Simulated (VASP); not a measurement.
# FeCu (Cmmm) in VASP: further runs

The runs below take FeCu through single point, with PBE.

Everything below comes from runs of VASP 6.6.1. Logs are shortened: lines on timing, memory, paths and dates and some standing lists are left out, and cuts for length are marked.

## Step 1: The cell of the first run

Symmetry: Cmmm, No. 65, orthorhombic system. The conventional cell has a = 2.877 Å, b = 3.976 Å, c = 4.138 Å, α = 90.00°, β = 90.00°, γ = 90.00°. Fe (site symmetry mmm) has 6 Fe at 2.45 to 2.88 Å and 8 Cu at 2.52 to 2.87 Å within 3.2 Å. Within 3.2 Å of Cu (site symmetry mmm) lie 6 Cu at 2.45 to 2.88 Å and 8 Fe at 2.52 to 2.87 Å.

## Step 2: Single point, PBE

POSCAR reads:

```
FeCu
1.0
    1.4382720000     -1.9879340000      0.0000000000
    1.4382720000      1.9879340000      0.0000000000
    0.0000000000      0.0000000000      4.1381350000
Fe Cu
1 1
Direct
    0.0000000000      0.0000000000      0.0000000000
    0.5000000000      0.5000000000      0.5000000000
```

INCAR.step1 reads:

```
PREC = Accurate
ENCUT = 520
EDIFF = 1E-7
ISMEAR = -1
SIGMA = 0.03
LREAL = F
LASPH = T
NELM = 80
ALGO = Normal
ISIF = 2
LWAVE = F
LCHARG = T
LMAXMIX = 4
GGA = PE
NBANDS = 16
```

KPOINTS.step1 reads:

```
regular mesh
0
Gamma
  12 12 7
```

INCAR.step2 reads:

```
PREC = Accurate
ENCUT = 520
EDIFF = 1E-7
ISMEAR = -5
SIGMA = 0.03
LREAL = F
LASPH = T
NELM = 80
ALGO = Normal
ISIF = 2
LWAVE = F
LCHARG = F
LMAXMIX = 4
GGA = PE
LORBIT = 11
NEDOS = 2001
ICHARG = 11
```

KPOINTS.step2 reads:

```
regular mesh
0
Gamma
  18 18 11
```

Potentials or basis: VASP PAW PBE potentials, release 64 (Fe, Cu).

Launch:

```sh
$ cat potpaw_PBE.64/Fe/POTCAR potpaw_PBE.64/Cu/POTCAR > POTCAR
$ cp INCAR.step1 INCAR
$ cp KPOINTS.step1 KPOINTS
$ mpirun -np 1 vasp_std > vasp.out
$ cp INCAR.step2 INCAR
$ cp KPOINTS.step2 KPOINTS
$ mpirun -np 1 vasp_std > vasp.out
```

OUTCAR:

```text
PREC = Accurate
   ENCUT = 520
   EDIFF = 1E-7
   ISMEAR = -5
   LREAL = F
   LASPH = T
   NELM = 80
   ISIF = 2
   GGA = PE
   LORBIT = 11
   ICHARG = 11

 ion  position               nearest neighbor table
   1  0.000  0.000  0.000-   2 2.52   2 2.52   2 2.52   2 2.52   2 2.87   2 2.87   2 2.87   2 2.87

   2  0.500  0.500  0.500-   1 2.52   1 2.52   1 2.52   1 2.52   1 2.87   1 2.87   1 2.87   1 2.87

  LATTYP: Found a base centered orthorhombic cell.
 ALAT       =     2.8765440000
 B/A-ratio  =     1.3821683242
 C/A-ratio  =     1.4385787250

  Lattice vectors:

 A1 = (   1.4382720000,  -1.9879340000,   0.0000000000)
 A2 = (   1.4382720000,   1.9879340000,   0.0000000000)
 A3 = (   0.0000000000,   0.0000000000,   4.1381350000)

Analysis of symmetry for initial positions (statically):
=====================================================================
 Subroutine PRICEL returns:
 Original cell was already a primitive cell.

 Routine SETGRP: Setting up the symmetry group for a
 base centered orthorhombic supercell.

 Subroutine GETGRP returns: Found  8 space group operations
 (whereof  8 operations were pure point group operations)
 out of a pool of  8 trial point group operations.

The static configuration has the point symmetry D_2h.

Analysis of symmetry for dynamics (positions and initial velocities):
=====================================================================
 Subroutine PRICEL returns:
 Original cell was already a primitive cell.

 Routine SETGRP: Setting up the symmetry group for a
 base centered orthorhombic supercell.

 Subroutine GETGRP returns: Found  8 space group operations
 (whereof  8 operations were pure point group operations)
 out of a pool of  8 trial point group operations.

The dynamic configuration has the point symmetry D_2h.

 Subroutine INISYM returns: Found  8 space group operations
 (whereof  8 operations are pure point group operations),
 and found     1 'primitive' translations

----------------------------------------------------------------------------------------

                                     Primitive cell

  volume of cell :      23.6634

  direct lattice vectors                    reciprocal lattice vectors
     1.438272000 -1.987934000  0.000000000     0.347639389 -0.251517405  0.000000000
     1.438272000  1.987934000  0.000000000     0.347639389  0.251517405  0.000000000
     0.000000000  0.000000000  4.138135000     0.000000000  0.000000000  0.241654755

[... 95 lines left out ...]
   PSTRESS=    0.0 pullay stress
   NELECT =      19.0000    total number of electrons
   NUPDOWN=      -1.0000    fix difference up-down
   EMIN   =  10.00;   EMAX   =-10.00  energy-range for DOS
   EFERMI =   0.00;   METHOD = LEGACY
   ISMEAR =    -5;   SIGMA  =   0.03  broadening in eV -4-tet -1-fermi 0-gaus
   EFERMI_NEDOS =   21; number of points for ismear=-14 and -15
   IALGO  =     38    algorithm
   IMIX   =      4    mixing-type and parameters
     AMIX     =   0.40;   BMIX     =  1.00
     AMIX_MAG =   1.60;   BMIX_MAG =  1.00
  volume/ion in A,a.u.               =      11.83        79.84
  Fermi-wavevector in a.u.,A,eV,Ry     =   1.521599  2.875405 31.501064  2.315263
  Thomas-Fermi vector in A             =   2.630292
   LORBIT       =     11    0 simple, 1 ext, 2 COOP (PROOUT), +10 PAW based schemes
   GGA     = PE    functional components
   LHFCALC =     F    Hartree Fock is set to
   AEXX    =    0.0000 exact exchange contribution
   IVDW    =     0    specifies the selected vdW correction
   LEPSILON=     F    determine dielectric tensor
   LRPA    =     F    only Hartree local field effects (RPA)
 non-spin polarized calculation
 Fermi weights with tetrahedron method with Bloechl corrections
  energy-cutoff  :      520.00
  volume of cell :       23.66
 maximum number of plane-waves:       654

 number of electron      18.9999983 magnetization

 Free energy of the ion-electron system (eV)
  ---------------------------------------------------
  ext. energy  EPLUGINS =         0.00000000
  ---------------------------------------------------
  free energy    TOTEN  =       -11.01247209 eV

  energy without entropy =      -11.01247209  energy(sigma->0) =      -11.01247209

 E-fermi :   6.4316     XC(G=0): -12.8272

 val. band max:        6.4638370144   @ k =   0.4444   0.3889   0.1818
 cond. band min:       6.4198032850   @ k =  -0.2778   0.1667   0.2727
 fundamental gap:     -0.0440337293
 Fermi energy:         6.4316057473

 k-point     1 :       0.0000    0.0000    0.0000
  band No.  band energies     occupation
      1      -2.2978      2.00000
      2       1.7848      2.00000
      3       2.8328      2.00000
      4       3.8811      2.00000
      5       4.0216      2.00000
      6       4.4251      2.00000
      7       4.4494      2.00000
      8       4.6986      2.00000
      9       6.1588      2.00000
     10       6.4629      0.09113
     11       6.7109      0.00000
     12       6.8338      0.00000
     13      12.1168      0.00000
[... 354 lines left out ...]
  band No.  band energies     occupation
      1      -1.0117      2.00000
      2       2.4224      2.00000
      3       3.0637      2.00000
      4       3.3869      2.00000
      5       3.9747      2.00000
      6       3.9957      2.00000
      7       4.5458      2.00000
      8       5.1219      2.00000
      9       5.2327      2.00000
     10       6.2646      2.14248
     11       6.6904      0.00000
     12       9.5707      0.00000
     13      12.4148      0.00000

 [... further k-points ...]
[... 5 lines left out ...]
  --------------------------------------------------------------------------------------
  -------------------------------------------------------------------------------------
  Total       -1.8650034     -1.8191595     -0.4477038     -0.0000000      0.0000000      0.0000000
  in kB     -126.2736040   -123.1696556    -30.3126382     -0.0000000      0.0000000      0.0000000
  external PRESSURE =     -93.2519659 kB  Pullay stress =       0.0000000 kB

 VOLUME and BASIS-vectors are now :
 -----------------------------------------------------------------------------
  energy-cutoff  :      520.00
  volume of cell :       23.66
      direct lattice vectors                 reciprocal lattice vectors
     1.438272000 -1.987934000  0.000000000     0.347639389 -0.251517405  0.000000000
     1.438272000  1.987934000  0.000000000     0.347639389  0.251517405  0.000000000
     0.000000000  0.000000000  4.138135000     0.000000000  0.000000000  0.241654755

 POSITION                                       TOTAL-FORCE (eV/Angst)
 -----------------------------------------------------------------------------------
      0.00000      0.00000      0.00000        -0.000000     -0.000000      0.000000
      1.43827      0.00000      2.06907         0.000000      0.000000      0.000000
 -----------------------------------------------------------------------------------
    total drift:                               -0.000000     -0.000000     -0.000000

  FREE ENERGIE OF THE ION-ELECTRON SYSTEM (eV)
  ---------------------------------------------------
  free  energy   TOTEN  =       -11.0124720913 eV

  energy  without entropy=      -11.0124720913  energy(sigma->0) =      -11.01247209

 total charge

# of ion       s       p       d       tot
------------------------------------------
    1        0.445   0.448   6.248   7.141
    2        0.455   0.426   9.148  10.030
--------------------------------------------------
tot          0.900   0.874  15.396  17.170
```

OUTCAR.step1:

```text
PREC = Accurate
   ENCUT = 520
   EDIFF = 1E-7
   ISMEAR = -1
   LREAL = F
[... 680 lines left out ...]
      0.00000      0.00000      0.00000        -0.000000      0.000000      0.000000
      1.43827      0.00000      2.06907         0.000000     -0.000000      0.000000
 -----------------------------------------------------------------------------------
    total drift:                               -0.000000     -0.000000     -0.000000

  FREE ENERGIE OF THE ION-ELECTRON SYSTEM (eV)
  ---------------------------------------------------
  free  energy   TOTEN  =       -11.0216414305 eV

  energy  without entropy=      -11.0052451113  energy(sigma->0) =      -11.01344327
```

It took 81 s on 1 thread of AMD EPYC 9R45 (Zen 5), shared host; peak memory 0.28 GiB.

Results:

```
Valence electrons inside the program's atomic spheres : Fe 7.14; Cu 10.03
```

Caveat: the run has no spin polarisation; tetrahedron occupations give inexact forces and stress in metals.

## Step 3: Single point, PBE, collinear spin, ferromagnetic start

POSCAR is that of step 2.

INCAR.step1 reads:

```
ALGO = Normal
EDIFF = 1E-6
ENCUT = 520
GGA = PE
ISIF = 2
ISMEAR = -1
ISPIN = 2
LASPH = True
LCHARG = True
LMAXMIX = 4
LREAL = False
LWAVE = False
MAGMOM = 2.6 0
NBANDS = 20
NELM = 150
PREC = Accurate
SIGMA = 0.03
```

KPOINTS.step1 reads:

```
k-points
0
Gamma
  12 12 7
```

INCAR.step2 reads:

```
ALGO = Normal
EDIFF = 1E-6
ENCUT = 520
GGA = PE
ICHARG = 11
ISIF = 2
ISMEAR = -5
ISPIN = 2
LASPH = True
LCHARG = False
LMAXMIX = 4
LORBIT = 10
LREAL = False
LWAVE = False
MAGMOM = 2.6 0
NEDOS = 1001
NELM = 150
PREC = Accurate
SIGMA = 0.03
```

KPOINTS.step2 reads:

```
k-points
0
Gamma
  18 18 11
```

Potentials or basis: VASP PAW PBE potentials, release 64 (Fe, Cu).

Launch:

```sh
$ cat potpaw_PBE.64/Fe/POTCAR potpaw_PBE.64/Cu/POTCAR > POTCAR
$ cp INCAR.step1 INCAR
$ cp KPOINTS.step1 KPOINTS
$ mpirun -np 1 vasp_std > vasp.out
$ cp INCAR.step2 INCAR
$ cp KPOINTS.step2 KPOINTS
$ mpirun -np 1 vasp_std > vasp.out
```

OUTCAR:

```text
EDIFF = 1E-6
   ENCUT = 520
   GGA = PE
   ICHARG = 11
   ISIF = 2
   ISMEAR = -5
   ISPIN = 2
   LASPH = True
   LORBIT = 10
   LREAL = False
   NELM = 150
   PREC = Accurate

 ion  position               nearest neighbor table
   1  0.000  0.000  0.000-   2 2.52   2 2.52   2 2.52   2 2.52   2 2.87   2 2.87   2 2.87   2 2.87

   2  0.500  0.500  0.500-   1 2.52   1 2.52   1 2.52   1 2.52   1 2.87   1 2.87   1 2.87   1 2.87

  LATTYP: Found a base centered orthorhombic cell.
 ALAT       =     2.8765440000
 B/A-ratio  =     1.3821683242
 C/A-ratio  =     1.4385787250

  Lattice vectors:

[... 1033 lines left out ...]

 VOLUME and BASIS-vectors are now :
 -----------------------------------------------------------------------------
  energy-cutoff  :      520.00
  volume of cell :       23.66
      direct lattice vectors                 reciprocal lattice vectors
     1.438272000 -1.987934000  0.000000000     0.347639389 -0.251517405  0.000000000
     1.438272000  1.987934000  0.000000000     0.347639389  0.251517405  0.000000000
     0.000000000  0.000000000  4.138135000     0.000000000  0.000000000  0.241654755

 POSITION                                       TOTAL-FORCE (eV/Angst)
 -----------------------------------------------------------------------------------
      0.00000      0.00000      0.00000        -0.000000      0.000000      0.000000
      1.43827      0.00000      2.06907         0.000000     -0.000000      0.000000
 -----------------------------------------------------------------------------------
    total drift:                               -0.000000     -0.000000     -0.000000

  FREE ENERGIE OF THE ION-ELECTRON SYSTEM (eV)
  ---------------------------------------------------
  free  energy   TOTEN  =       -11.6245466694 eV

  energy  without entropy=      -11.6245466694  energy(sigma->0) =      -11.62454667

 total charge

# of ion       s       p       d       tot
------------------------------------------
    1        0.454   0.460   6.209   7.123
    2        0.470   0.440   9.138  10.047
--------------------------------------------------
tot          0.924   0.900  15.347  17.170

 magnetization (x)

# of ion       s       p       d       tot
------------------------------------------
    1        0.003  -0.012   2.545   2.536
    2       -0.016  -0.047   0.122   0.059
--------------------------------------------------
tot         -0.014  -0.058   2.666   2.594
```

OUTCAR.step1:

```text
EDIFF = 1E-6
   ENCUT = 520
   GGA = PE
   ISIF = 2
   ISMEAR = -1
[... 1348 lines left out ...]
 -----------------------------------------------------------------------------------
      0.00000      0.00000      0.00000         0.000000     -0.000000      0.000000
      1.43827      0.00000      2.06907        -0.000000      0.000000      0.000000
 -----------------------------------------------------------------------------------
    total drift:                               -0.000000     -0.000000     -0.000000

  FREE ENERGIE OF THE ION-ELECTRON SYSTEM (eV)
  ---------------------------------------------------
  free  energy   TOTEN  =       -11.6265246317 eV

  energy  without entropy=      -11.6209912533  energy(sigma->0) =      -11.62375794
```

Wall time 1.9 min (1 thread of Intel Xeon 6975P-C (Granite Rapids), shared host); peak memory 0.41 GiB.

What came out:

```
Net moment                                            : 2.61 μB per cell
Site moments                                          : Fe +2.54; Cu +0.06 μB
Valence electrons inside the program's atomic spheres : Fe 7.12; Cu 10.05
```

Levels at points of the mesh, in eV from the Fermi level:
Spin up:
| k point | band 8 | band 9 | band 10 | band 11 | band 12 | band 13 | band 14 |
| --- | --- | --- | --- | --- | --- | --- | --- |
| (0.00, 0.00, 0.00) | -2.29 | -1.33 | -1.33 | -0.95 | -0.62 | 4.99 | 17.80 |
| (0.50, 0.00, 0.00) | -2.20 | -1.51 | -1.01 | 0.43 | 1.60 | 9.04 | 9.22 |
| (0.50, 0.50, 0.00) | -1.29 | -1.05 | 0.07 | 0.11 | 5.78 | 8.54 | 8.67 |
Spin down:
```
           k point  band 4  band 5  band 6  band 7  band 8  band 9  band 10  band 11  band 12  band 13
(0.00, 0.00, 0.00)   -2.65   -2.46   -2.19   -1.46   -1.12   -0.54     1.43     1.50     1.71     5.99
(0.50, 0.00, 0.00)   -3.24   -2.33   -2.09   -1.84   -1.45    0.56     1.37     1.82     3.38     9.31
(0.50, 0.50, 0.00)   -3.39   -1.53   -1.02    0.05    0.08    0.80     0.92     2.42     6.69     8.64
```

Caveat: tetrahedron occupations give inexact forces and stress in metals.
